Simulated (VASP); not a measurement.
Li3ZrN:

```
Li Zr N
1.0
     3.71763    0.00000    0.00000
     0.04706    4.32417    0.00000
     1.83337    0.48805    8.20789
Li Zr N
6 2 2
Direct
  0.42526 0.47036 0.94102
  0.62941 0.43932 0.55856
  0.79442 0.44124 0.31278
  0.03506 0.45519 0.75587
  0.36161 0.45439 0.18643
  0.55554 0.95474 0.75021
  0.88366 0.96986 0.07850
  0.21396 0.93285 0.42565
  0.21964 0.42637 0.43446
  0.88144 0.45568 0.05652
```

| Quantity | Value |
| --- | --- |
| Program | VASP 6.6.1 |
| Task | relaxation of cell and atoms |
| Functional | PBE |
| Potentials or basis | VASP PAW PBE potentials, release 64 (Li_sv, Zr_sv, N) |
| Cutoff | 600 eV |
| k mesh | 6 × 4 × 2 |
| Occupations | gaussian, width 0.1 eV |
| Spin | no spin polarisation |

At the start: pressure 2.8 GPa; volume 13.19 Å³/atom.

Q: How do energy, volume and symmetry change on relaxing?

A: Over 17 steps the energy falls by 34.4 meV/atom and the volume is 14.46 Å³/atom (+9.6 %); space group P1 (No. 1, to 0.1 Å) before, Cm (No. 8, to 0.1 Å).

The path:
```csv
step,energy change (eV),largest force (eV/Å),pressure (GPa),volume (Å³)
1,0.0000,0.5897,2.82,131.95
2,-0.1061,0.3189,-0.46,136.42
3,-0.1100,0.2929,-1.16,137.52
4,-0.1777,0.2415,-0.47,137.63
5,-0.2018,0.3560,0.38,137.69
6,-0.2375,0.3506,0.18,138.56
7,-0.2822,0.4121,-0.10,140.70
8,-0.3123,0.1753,0.24,141.05
9,-0.3199,0.1658,0.54,141.32
10,-0.3297,0.1216,-0.51,143.71
11,-0.3298,0.1252,-0.42,143.49
12,-0.3384,0.0939,0.02,143.89
13,-0.3385,0.0947,0.06,143.94
14,-0.3414,0.0594,0.02,144.22
15,-0.3431,0.0651,-0.03,144.59
16,-0.3431,0.0721,-0.04,144.65
17,-0.3443,0.0314,0.03,144.63
```

Final structure:
```
CELL_PARAMETERS angstrom
3.58799 -0.01870 0.00849
0.02394 4.33627 -0.09554
1.78735 0.30068 9.29312
ATOMIC_POSITIONS crystal
Li 0.44601 0.45614 0.95913
Li 0.65584 0.44330 0.54268
Li 0.76952 0.44729 0.31099
Li 0.04640 0.45200 0.76015
Li 0.33032 0.45135 0.18736
Li 0.54873 0.95109 0.74786
Zr 0.87675 0.95369 0.09362
Zr 0.22499 0.94541 0.40275
N 0.21584 0.44447 0.41906
N 0.88560 0.45526 0.07640
```

Caveat: the k points lie up to 0.36 Å⁻¹ apart in the final cell; the cutoff is under 1.25 times the usual one of these potentials, so pressure, stress and relaxed cells hold a basis-set (Pulay) error.

Timing: the PBE cell relaxation behind this (10 atoms in its input) took 16 min (wall time) on one MPI rank of Intel Xeon 6975P-C (Granite Rapids). The command was `mpirun -np 1 vasp_std > vasp.out`. The host was shared, so the time is rough.
